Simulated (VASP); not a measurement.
# Si15HC16 (a cell with a defect) in VASP: a series of runs, part 2 of 2

VASP 6.6.1. Earlier steps stand in the parts before.

## (5) Single point, r2SCAN

Input file POSCAR:

```
Si15HC16
1.0
   -4.3797049987      4.3797049987     -4.3797049987
    4.3797049987      4.3797049987      4.3797049987
    4.3797049987     -4.3797049987     -4.3797049987
Si C H
15 16 1
Direct
   -0.0020740368     -0.0012323430      0.7467299180
    0.0009612592      0.2509746822      0.4986444818
    0.0010745313      0.4997025427      0.2500717962
   -0.0019679896      0.7478151249     -0.0020498392
    0.2501359273      0.0018402036      0.4986671906
    0.2501052437      0.4995443234      0.0009590051
    0.2499497573      0.7501297750      0.7492302151
    0.4988549009      0.0020705846      0.2500710059
    0.4988669310      0.2509101524      0.0011309247
    0.4980919867      0.4989319000      0.7477234329
    0.4980375640      0.7486407627      0.4979056334
    0.7469158873     -0.0011021836     -0.0021375561
    0.7493548584      0.2508791379      0.7492731692
    0.7477029827      0.4986904416      0.4977329781
    0.7493469072      0.7501954280      0.2498128516
   -0.0148565293     -0.0139972497     -0.0149789676
   -0.0017772617      0.2501058339      0.7503415419
    0.0021970561      0.5022069900      0.5012217128
   -0.0017722446      0.7512527444      0.2491720892
    0.2493056639     -0.0009881541      0.7503251591
    0.2499399612      0.2507769454      0.5262144019
    0.2499108619      0.5269362311      0.2498907964
    0.2493686726      0.7512973817     -0.0018487348
    0.5014639035      0.0031536429      0.5012579900
    0.5258913298      0.2508079599      0.2498259158
    0.5014480800      0.5022554114      0.0022207925
    0.4986539302      0.7498925194      0.7489748756
    0.7504432245     -0.0009136050      0.2491583429
    0.7505009705      0.2501297227     -0.0018472505
    0.7491187080      0.4995014237      0.7489626587
    0.7489893249      0.7497729309      0.4984267031
    0.1297825711      0.1306818032      0.1294884119
```

Input file INCAR.step1:

```
PREC = Accurate
ENCUT = 580
ISMEAR = -1
SIGMA = 0.01
LREAL = Auto
LASPH = T
NELM = 120
NELECT = 126.0
NBANDS = 84
GGA = PE
ALGO = Normal
EDIFF = 1E-5
LWAVE = T
LCHARG = F
GGA_COMPAT = F
```

Input file INCAR.step2:

```
PREC = Accurate
ENCUT = 580
EDIFF = 1E-6
ISMEAR = -1
SIGMA = 0.01
LREAL = Auto
LASPH = T
NELM = 120
ALGO = Normal
ISIF = 2
LWAVE = F
LCHARG = T
METAGGA = R2SCAN
LMIXTAU = T
LELF = T
LVHAR = T
NELECT = 126.0
NBANDS = 84
ISTART = 1
GGA_COMPAT = F
```

Input file KPOINTS:

```
Automatic mesh
0
Gamma
  1 1 1
  0.25 0.25 0.25
```

Potentials or basis: VASP PAW PBE potentials, release 64 (Si, C, H).

The run is started by

```console
cat potpaw_PBE.64/Si/POTCAR potpaw_PBE.64/C/POTCAR potpaw_PBE.64/H/POTCAR > POTCAR
cp INCAR.step1 INCAR
mpirun -np 1 vasp_std > vasp.out
cp INCAR.step2 INCAR
mpirun -np 1 vasp_std > vasp.out
```

OUTCAR:

```text
PREC = Accurate
   ENCUT = 580
   EDIFF = 1E-6
   ISMEAR = -1
   LREAL = Auto
   LASPH = T
   NELM = 120
   ISIF = 2
   METAGGA = R2SCAN
   NELECT = 126.0
   ISTART = 1

 ion  position               nearest neighbor table
   1  0.998  0.999  0.747-  16 1.87  31 1.89  17 1.90  20 1.90  15 3.08  11 3.10  14 3.10   5 3.10
                             2 3.10   7 3.10  13 3.10   6 3.10   9 3.10  12 3.11   4 3.11
[... 357 lines left out ...]
  Total        8.2697839      8.2060193      8.2176397      0.7584707     -0.7762836     -0.7549132
  in kB       39.4284926     39.1244771     39.1798808      3.6162199     -3.7011477     -3.5992584
  external PRESSURE =      39.2442835 kB  Pullay stress =       0.0000000 kB

 VOLUME and BASIS-vectors are now :
 -----------------------------------------------------------------------------
  energy-cutoff  :      580.00
  volume of cell :      336.04
      direct lattice vectors                 reciprocal lattice vectors
    -4.379704999  4.379704999 -4.379704999     0.000000000  0.114162940 -0.114162940
     4.379704999  4.379704999  4.379704999     0.114162940  0.114162940  0.000000000
     4.379704999 -4.379704999 -4.379704999     0.114162940  0.000000000 -0.114162940

 POSITION                                       TOTAL-FORCE (eV/Angst)
 -----------------------------------------------------------------------------------
      3.27414      5.47447     -3.26677         0.014716     -0.004337     -0.025360
      3.27890     -1.08051     -1.08893        -0.032711      0.020621     -0.047758
      3.27908      1.09802      1.08860        -0.034843      0.033932     -0.016219
      3.27485      3.27557     -5.46660         0.011578      0.029925      0.004839
      1.09655     -1.08043     -3.27148         0.041705      0.021891      0.023365
      1.09667      3.27904      1.08827         0.042977     -0.015428     -0.019071
[... 24 lines left out ...]
      2.18639      4.38117     -2.17953         0.012553      0.007796     -0.008496
      0.57106      0.57364     -0.56318        -0.116332     -0.119312      0.115698
 -----------------------------------------------------------------------------------
    total drift:                                0.004957      0.002068     -0.013586

  FREE ENERGIE OF THE ION-ELECTRON SYSTEM (eV)
  ---------------------------------------------------
  free  energy   TOTEN  =      -288.1221723534 eV

  energy  without entropy=     -288.0944488431  energy(sigma->0) =     -288.10831060
```

OUTCAR.step1:

```text
PREC = Accurate
   ENCUT = 580
   ISMEAR = -1
   LREAL = Auto
   LASPH = T
   NELM = 120
[... 384 lines left out ...]
      1.09667      3.27904      1.08827         0.025985      0.011305      0.011155
[... 24 lines left out ...]
      2.18639      4.38117     -2.17953         0.012057     -0.005738     -0.007499
      0.57106      0.57364     -0.56318         0.003725      0.000960     -0.002874
 -----------------------------------------------------------------------------------
    total drift:                                0.003188     -0.000366     -0.017048

  FREE ENERGIE OF THE ION-ELECTRON SYSTEM (eV)
  ---------------------------------------------------
  free  energy   TOTEN  =      -223.4959975137 eV

  energy  without entropy=     -223.4682740369  energy(sigma->0) =     -223.48213578
```

Wall time 7.5 min (1 thread of Intel Xeon 8481C, shared host); peak memory 0.55 GiB.

Results:

| Property | Result |
| --- | --- |
| Free energy | -288.1222 eV |
| Largest force | 0.203 eV/Å |

Forces on the atoms (eV/Å):
```
Si   0.015 -0.004 -0.025
Si  -0.033  0.021 -0.048
Si  -0.035  0.034 -0.016
Si   0.012  0.030  0.005
Si   0.042  0.022  0.023
Si   0.043 -0.015 -0.019
Si  -0.010 -0.001 -0.007
Si   0.007  0.034  0.031
Si   0.014 -0.012 -0.014
Si  -0.027 -0.043  0.017
Si  -0.027 -0.027  0.032
Si  -0.007  0.017 -0.034
Si  -0.003 -0.002  0.004
Si  -0.014 -0.024  0.022
Si   0.006 -0.015 -0.010
C   -0.010 -0.010  0.011
C   -0.003 -0.001 -0.002
C   -0.012  0.014 -0.021
C    0.004  0.011  0.004
C    0.013  0.001  0.004
C    0.066 -0.039 -0.056
C    0.065  0.070  0.046
C    0.013 -0.011  0.005
C    0.020  0.003  0.013
C   -0.050  0.059 -0.077
C    0.003 -0.021 -0.010
C   -0.002  0.010  0.001
C    0.001  0.006  0.004
C    0.005 -0.001  0.003
C    0.007  0.006  0.006
C    0.013  0.008 -0.008
H   -0.116 -0.119  0.116
```

Levels at points of the mesh, in eV from the Fermi level:
| k point | band 60 | band 61 | band 62 | band 63 | band 64 | band 65 | band 66 | band 67 |
| --- | --- | --- | --- | --- | --- | --- | --- | --- |
| (0.25, 0.25, 0.25) | -1.67 | -1.65 | -1.04 | 0.00 | 0.00 | 3.13 | 3.15 | 3.15 |

Caveat: the k points lie up to 1.01 Å⁻¹ apart, too coarse for converged energies, forces and pressures; the cell carries a net charge on a neutralising background, which shifts energy and pressure; the cell is charged against a uniform background, so pressure and absolute levels hang on convention; the PAW data sets were made with another functional, which shifts forces and pressure a little.

## (6) Single point, PBE

Input file INCAR:

```
SYSTEM = Si15HC16
  ALGO = Normal
  EDIFF = 1E-6
  ENCUT = 520
  GGA = PE
  GGA_COMPAT = .FALSE.
  ISIF = 2
  ISMEAR = -1
  LASPH = .TRUE.
  LCHARG = .FALSE.
  LREAL = Auto
  LWAVE = .FALSE.
  NBANDS = 84
  NELECT = 126.0
  NELM = 120
  PREC = Accurate
  SIGMA = 0.01
```

Input file KPOINTS:

```
k-points
0
G
  1 1 1
  0 0 0
```

POSCAR is that of step 5.

Potentials or basis: VASP PAW PBE potentials, release 64 (Si, C, H).

The run is started by

```console
cat potpaw_PBE.64/Si/POTCAR potpaw_PBE.64/C/POTCAR potpaw_PBE.64/H/POTCAR > POTCAR
mpirun -np 1 vasp_gam > vasp.out
```

Run time: 89 s. Hardware: 1 thread of Intel Xeon 8481C, shared host; peak memory 0.4 GiB.

It converged, with:

```
Free energy   : -221.7871 eV
Largest force : 0.316 eV/Å
```

Forces on the atoms (eV/Å):
```
Si  -0.059  0.111  0.047
Si   0.004 -0.004 -0.010
Si  -0.006  0.009  0.000
Si  -0.065 -0.048 -0.112
Si   0.004 -0.005 -0.015
Si   0.017  0.014 -0.004
Si  -0.038  0.045 -0.042
Si  -0.018  0.001 -0.009
Si  -0.007  0.021  0.022
Si   0.033 -0.019 -0.042
Si   0.027  0.028  0.017
Si   0.109 -0.058  0.040
Si   0.042  0.042  0.032
Si   0.008  0.033 -0.035
Si   0.054 -0.038 -0.045
C    0.107  0.106 -0.108
C   -0.130  0.044 -0.127
C   -0.111 -0.107  0.103
C   -0.131  0.138 -0.047
C    0.140  0.035  0.132
C    0.052 -0.058 -0.049
C    0.055  0.053  0.057
C    0.142 -0.145 -0.049
C   -0.108 -0.119  0.114
C   -0.068  0.041 -0.064
C   -0.121 -0.120  0.114
C   -0.251  0.124 -0.096
C    0.034  0.138  0.133
C    0.052 -0.131 -0.127
C    0.118  0.120  0.267
C    0.123 -0.240 -0.105
H   -0.009 -0.012  0.011
```

Levels at points of the mesh, in eV from the Fermi level:
| k point | band 61 | band 62 | band 63 | band 64 | band 65 | band 66 |
| --- | --- | --- | --- | --- | --- | --- |
| (0.00, 0.00, 0.00) | -1.36 | -0.95 | 0.00 | 0.00 | 0.61 | 0.61 |

Caveat: the k points lie up to 1.01 Å⁻¹ apart, too coarse for converged energies, forces and pressures; the cell carries a net charge on a neutralising background, which shifts energy and pressure; the cell is charged against a uniform background, so pressure and absolute levels hang on convention.
